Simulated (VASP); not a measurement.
# SiC in VASP: single point with PBE+D3(BJ)

Aim: the single point of SiC with PBE+D3(BJ).

Everything below comes from runs of VASP 6.6.1. Logs are shortened: lines on timing, memory, paths and dates and some standing lists are left out, and cuts for length are marked.

### Step 1. The cell of the first run

The cell holds a slab with vacuum, 8 atoms: a = 6.183 Å, b = 6.183 Å, c = 20.917 Å, α = 90.00°, β = 90.00°, γ = 120.00°.

### Step 2. Single point, PBE+D3(BJ)

INCAR

```
SYSTEM = SiC
PREC = Accurate
ENCUT = 520
EDIFF = 1E-6
ISMEAR = 0
SIGMA = 0.04
LREAL = .FALSE.
LASPH = .TRUE.
NELM = 120
ALGO = Normal
ISIF = 2
LWAVE = .FALSE.
LCHARG = .FALSE.
LDIPOL = .TRUE.
IDIPOL = 3
DIPOL = 0.5 0.5 0.640
GGA = PE
IVDW = 12
NBANDS = 26
GGA_COMPAT = .FALSE.
NELMDL = -8
```

KPOINTS

```
Automatic mesh
0
G
  6 6 1
  0 0 0
```

POSCAR

```
SiC
1.0
    6.1825491167      0.0000000000      0.0000000000
   -3.0912745583      5.3542445952      0.0000000000
    0.0000000000      0.0000000000     20.9167159500
Si C
4 4
Direct
    0.4947663511     -0.0029313548      0.6320559187
    0.5023022941      0.5052336489      0.6320559187
    1.0000000000      0.0000000000      0.6411991859
    1.0029313548      0.4976977059      0.6320559187
    0.6668886165      0.8385018870      0.6466288465
    0.6666666667      0.3333333333      0.6412933160
    0.1614981130      0.8283867295      0.6466288465
    0.1716132705      0.3331113835      0.6466288465
```

Potentials or basis: VASP PAW PBE potentials, release 64 (Si, C).

Command:

```
$ cat potpaw_PBE.64/Si/POTCAR potpaw_PBE.64/C/POTCAR > POTCAR
$ mpirun -np 1 vasp_std > vasp.out
```

OUTCAR:

```text
SYSTEM = SiC
   PREC = Accurate
   ENCUT = 520
   EDIFF = 1E-6
   ISMEAR = 0
   LREAL = .FALSE.
   LASPH = .TRUE.
   NELM = 120
   ISIF = 2
   GGA = PE
   IVDW = 12
   NELMDL = -8
 IVDW          = 12

 ion  position               nearest neighbor table
   1  0.495  0.997  0.632-   5 1.80   7 1.81   6 1.81   2 3.06   4 3.06   3 3.07   2 3.12   4 3.12
                             3 3.12
   2  0.502  0.505  0.632-   8 1.80   5 1.81   6 1.81   1 3.06   4 3.06   3 3.07   1 3.12   4 3.12
                             3 3.12
   3  0.000  0.000  0.641-   7 1.79   8 1.79   5 1.79   4 3.07   1 3.07   2 3.07   4 3.12   1 3.12
                             2 3.12
   4  0.003  0.498  0.632-   7 1.80   8 1.81   6 1.81   2 3.06   1 3.06   3 3.07   2 3.12   1 3.12
                             3 3.12
   5  0.667  0.839  0.647-   3 1.79   1 1.80   2 1.81
   6  0.667  0.333  0.641-   1 1.81   4 1.81   2 1.81
   7  0.161  0.828  0.647-   3 1.79   4 1.80   1 1.81
   8  0.172  0.333  0.647-   3 1.79   2 1.80   4 1.81

  LATTYP: Found a hexagonal cell.
 ALAT       =     6.1825491167
 C/A-ratio  =     3.3831863775

  Lattice vectors:

 A1 = (   6.1825491167,   0.0000000000,   0.0000000000)
 A2 = (  -3.0912745583,   5.3542445952,   0.0000000000)
 A3 = (   0.0000000000,   0.0000000000,  20.9167159500)

Analysis of symmetry for initial positions (statically):
=====================================================================
 Subroutine PRICEL returns:
 Original cell was already a primitive cell.

 Routine SETGRP: Setting up the symmetry group for a
 hexagonal supercell.

 Subroutine GETGRP returns: Found  3 space group operations
 (whereof  3 operations were pure point group operations)
 out of a pool of 24 trial point group operations.

The static configuration has the point symmetry C_3 .

Analysis of symmetry for dynamics (positions and initial velocities):
=====================================================================
 Subroutine PRICEL returns:
 Original cell was already a primitive cell.

 Routine SETGRP: Setting up the symmetry group for a
 hexagonal supercell.

 Subroutine GETGRP returns: Found  3 space group operations
 (whereof  3 operations were pure point group operations)
 out of a pool of 24 trial point group operations.

The dynamic configuration has the point symmetry C_3 .

 Subroutine INISYM returns: Found  3 space group operations
 (whereof  3 operations are pure point group operations),
 and found     1 'primitive' translations

----------------------------------------------------------------------------------------

                                     Primitive cell

  volume of cell :     692.4035

  direct lattice vectors                    reciprocal lattice vectors
     6.182549117  0.000000000  0.000000000     0.161745581  0.093383855  0.000000000
    -3.091274558  5.354244595  0.000000000     0.000000000  0.186767710  0.000000000
     0.000000000  0.000000000 20.916715950     0.000000000  0.000000000  0.047808652

  length of vectors
     6.182549117  6.182549117 20.916715950     0.186767710  0.186767710  0.047808652

  position of ions in fractional coordinates (direct lattice)
     0.494766351  0.997068645  0.632055919
     0.502302294  0.505233649  0.632055919
     0.000000000  0.000000000  0.641199186
     0.002931355  0.497697706  0.632055919
     0.666888617  0.838501887  0.646628847
     0.666666667  0.333333333  0.641293316
     0.161498113  0.828386729  0.646628847
     0.171613271  0.333111383  0.646628847

  ion indices of the primitive-cell ions
   primitive index   ion index
                 1           1
                 2           2
                 3           3
                 4           4
                 5           5
                 6           6
                 7           7
                 8           8

----------------------------------------------------------------------------------------

 KPOINTS: Automatic mesh

Automatic generation of k-mesh.
 Grid dimensions read from file:
 generate k-points for:    6    6    1

 Generating k-lattice:

  Cartesian coordinates                     Fractional coordinates (reciprocal lattice)
     0.026957597  0.015563976  0.000000000     0.166666667  0.000000000  0.000000000
     0.000000000  0.031127952  0.000000000     0.000000000  0.166666667  0.000000000
     0.000000000  0.000000000  0.047808652     0.000000000  0.000000000  1.000000000

  Length of vectors
     0.031127952  0.031127952  0.047808652

  Shift w.r.t. Gamma in fractional coordinates (k-lattice)
     0.000000000  0.000000000  0.000000000

 Subroutine IBZKPT returns following result:
 ===========================================

 Found      8 irreducible k-points:

 Following reciprocal coordinates:
            Coordinates               Weight
  0.000000  0.000000  0.000000      1.000000
  0.166667  0.000000  0.000000      6.000000
  0.333333  0.000000  0.000000      6.000000
  0.500000  0.000000  0.000000      3.000000
  0.166667  0.166667  0.000000      6.000000
  0.333333  0.166667  0.000000      6.000000
 -0.333333  0.500000  0.000000      6.000000
  0.333333  0.333333  0.000000      2.000000
   k-points           NKPTS =      8   k-points in BZ     NKDIM =      8   number of bands    NBANDS=     26
   number of dos      NEDOS =    301   number of ions     NIONS =      8
   total plane-waves  NPLWV = 368640
   dimension x,y,z NGX =    48 NGY =   48 NGZ =  160
   dimension x,y,z NGXF=    96 NGYF=   96 NGZF=  320
   ions per type =               4   4
   NGX,Y,Z   is equivalent  to a cutoff of  12.91, 12.91, 12.72 a.u.
   NGXF,Y,Z  is equivalent  to a cutoff of  25.81, 25.81, 25.43 a.u.
 SYSTEM =  SiC
   PREC   = accura    normal or accurate (medium, high low for compatibility)
   ISTART =      0    job   : 0-new  1-cont  2-samecut
   ICHARG =      2    charge: 1-file 2-atom 10-const
   ISPIN  =      1    spin polarized calculation?
   LNONCOLLINEAR =      F non collinear calculations
   LSORBIT =      F    spin-orbit coupling
   LASPH  =      T    aspherical Exc in radial PAW
   ENCUT  =  520.0 eV  38.22 Ry    6.18 a.u.  11.50 11.50 38.89*2*pi/ulx,y,z
   NELM   =    120;   NELMIN=  2; NELMDL= -8     # of ELM steps
   EDIFF  = 0.1E-05   stopping-criterion for ELM
   LREAL  =      F    real-space projection
   EDIFFG = 0.1E-04   stopping-criterion for IOM
   NSW    =      0    number of steps for IOM
   IBRION =     -1    ionic relax: 0-MD 1-quasi-New 2-CG
   NFREE  =      0    steps in history (QN), initial steepest desc. (CG)
   ISIF   =      2    stress and relaxation
   ISYM   =      2    0-nonsym 1-usesym 2-fastsym
   POTIM  = 0.5000    time-step for ionic-motion
   TEBEG  =    0.0;   TEEND  =   0.0 temperature during run
   PSTRESS=    0.0 pullay stress
   NELECT =      32.0000    total number of electrons
   NUPDOWN=      -1.0000    fix difference up-down
   EMIN   =  10.00;   EMAX   =-10.00  energy-range for DOS
   EFERMI =   0.00;   METHOD = LEGACY
   ISMEAR =     0;   SIGMA  =   0.04  broadening in eV -4-tet -1-fermi 0-gaus
   EFERMI_NEDOS =   21; number of points for ismear=-14 and -15
   IALGO  =     38    algorithm
   IMIX   =      4    mixing-type and parameters
     AMIX     =   0.40;   BMIX     =  1.00
     AMIX_MAG =   1.60;   BMIX_MAG =  1.00
  volume/ion in A,a.u.               =      86.55       584.07
  Fermi-wavevector in a.u.,A,eV,Ry     =   0.587496  1.110207  4.696075  0.345152
  Thomas-Fermi vector in A             =   1.634393
   LORBIT       =      0    0 simple, 1 ext, 2 COOP (PROOUT), +10 PAW based schemes
   GGA     = PE    functional components
   LHFCALC =     F    Hartree Fock is set to
   AEXX    =    0.0000 exact exchange contribution
   IVDW    =    12    specifies the selected vdW correction
   LEPSILON=     F    determine dielectric tensor
   LRPA    =     F    only Hartree local field effects (RPA)
 non-spin polarized calculation
 Gauss-broadening in eV      SIGMA  =   0.04
  energy-cutoff  :      520.00
  volume of cell :      692.40
 maximum number of plane-waves:     18713
 NGX is ok and might be reduce to    48
   NGX = 23   NGY = 23   NGZ = 77

 dipolmoment           0.000000      0.000000     -0.000013 electrons x Angstroem

 number of electron      31.9999999 magnetization

 dipolmoment           0.000000      0.000000      0.193205 electrons x Angstroem

 Free energy of the ion-electron system (eV)
  ---------------------------------------------------
  ext. energy  EPLUGINS =         0.00000000
  ---------------------------------------------------
  free energy    TOTEN  =       -55.51466855 eV

  energy without entropy =      -55.51466855  energy(sigma->0) =      -55.51466855

 E-fermi :  -3.2391     XC(G=0):  -2.1033

 val. band max:       -3.4671180596   @ k =   0.3333   0.3333   0.0000
 cond. band min:      -1.4443737856   @ k =   0.0000   0.0000   0.0000
 fundamental gap:      2.0227442740
 Fermi energy:        -3.2390834788

 k-point     1 :       0.0000    0.0000    0.0000
  band No.  band energies     occupation
      1     -17.1196      2.00000
      2     -14.1996      2.00000
      3     -14.1996      2.00000
      4     -14.0977      2.00000
      5     -11.3583      2.00000
      6     -11.2101      2.00000
[... 18 lines left out ...]
     25       1.6633      0.00000
     26       2.2398      0.00000

 k-point     2 :       0.1667    0.0000    0.0000
  band No.  band energies     occupation
      1     -17.0051      2.00000
      2     -14.6061      2.00000
      3     -14.2609      2.00000
      4     -14.1872      2.00000
      5     -11.0877      2.00000
      6     -10.9759      2.00000
[... 18 lines left out ...]
     25       1.8047      0.00000
[... 144 lines left out ...]
     25       2.6318      0.00000
     26       2.7867      0.00000

 k-point     8 :       0.3333    0.3333    0.0000
  band No.  band energies     occupation
      1     -15.8358      2.00000
      2     -15.8264      2.00000
      3     -15.7143      2.00000
      4     -13.5738      2.00000
      5     -10.6466      2.00000
      6      -9.0244      2.00000
[... 18 lines left out ...]
     25       2.7580      0.00000
     26       2.8114      0.00000

------------------------ aborting loop because EDIFF is reached ----------------------------------------

 vacuum level on the upper side and lower side of the slab       (xc-potential included)         0.413        -0.607

 Edisp (eV)   -0.97503

 E8    (eV) :    -0.3866

  FORCE on cell =-STRESS in cart. coord.  units (eV):
  Direction    XX          YY          ZZ          XY          YZ          ZX
  --------------------------------------------------------------------------------------
  -------------------------------------------------------------------------------------
  Total      -1.10583    -1.10583    -1.37029     0.00000     0.00000    -0.00000
  in kB      -2.55883    -2.55883    -3.17076     0.00000     0.00000    -0.00000
  external pressure =       -2.76 kB  Pullay stress =        0.00 kB

 VOLUME and BASIS-vectors are now :
 -----------------------------------------------------------------------------
  energy-cutoff  :      520.00
  volume of cell :      692.40
      direct lattice vectors                 reciprocal lattice vectors
     6.182549117  0.000000000  0.000000000     0.161745581  0.093383855  0.000000000
    -3.091274558  5.354244595  0.000000000     0.000000000  0.186767710  0.000000000
     0.000000000  0.000000000 20.916715950     0.000000000  0.000000000  0.047808652

 POSITION                                       TOTAL-FORCE (eV/Angst)
 -----------------------------------------------------------------------------------
     -0.02330      5.33855     13.22053        -0.067232      0.416420      1.595152
      1.54369      2.70514     13.22053         0.394246     -0.149985      1.595152
      0.00000      0.00000     13.41178        -0.000000      0.000000      0.323359
     -1.52040      2.66480     13.22053        -0.327014     -0.266435      1.595152
      1.53103      4.48954     13.52535        -0.093711     -0.488913     -1.260212
      3.09127      1.78475     13.41375        -0.000000     -0.000000     -1.328181
     -1.56230      4.43539     13.52535         0.470267      0.163300     -1.260212
      0.03127      1.78356     13.52535        -0.376555      0.325613     -1.260212
 -----------------------------------------------------------------------------------
    total drift:                               -0.000000      0.000000     -0.000005

  FREE ENERGIE OF THE ION-ELECTRON SYSTEM (eV)
  ---------------------------------------------------
  free  energy   TOTEN  =       -56.4896988165 eV

  energy  without entropy=      -56.4896988165  energy(sigma->0) =      -56.48969882

 vacuum level on the upper side and lower side of the slab         2.052         1.008
```

Run time: 19 min. Hardware: 1 thread of AMD EPYC 7R43 (Zen 3), shared host; peak memory 0.68 GiB.

Results:

* Free energy: -56.4897 eV
* Largest force: 1.650 eV/Å
* Band gap on the k mesh: 2.02 eV
* Dispersion energy per atom: -0.122 eV

Forces in eV/Å, atoms in the order of the input:
```
Si  -0.067  0.416  1.595
Si   0.394 -0.150  1.595
Si   0.000  0.000  0.323
Si  -0.327 -0.266  1.595
C   -0.094 -0.489 -1.260
C    0.000  0.000 -1.328
C    0.470  0.163 -1.260
C   -0.377  0.326 -1.260
```

Levels at points of the mesh, in eV from the valence-band top:
```
           k point  band 12  band 13  band 14  band 15  band 16  band 17  band 18  band 19  band 20  band 21
(0.00, 0.00, 0.00)    -1.24    -1.24    -0.67    -0.67    -0.67     2.02     2.11     2.11     2.89     3.80
(0.50, 0.00, 0.00)    -2.73    -2.16    -1.98    -0.93    -0.89     2.84     2.89     3.45     3.91     5.32
```
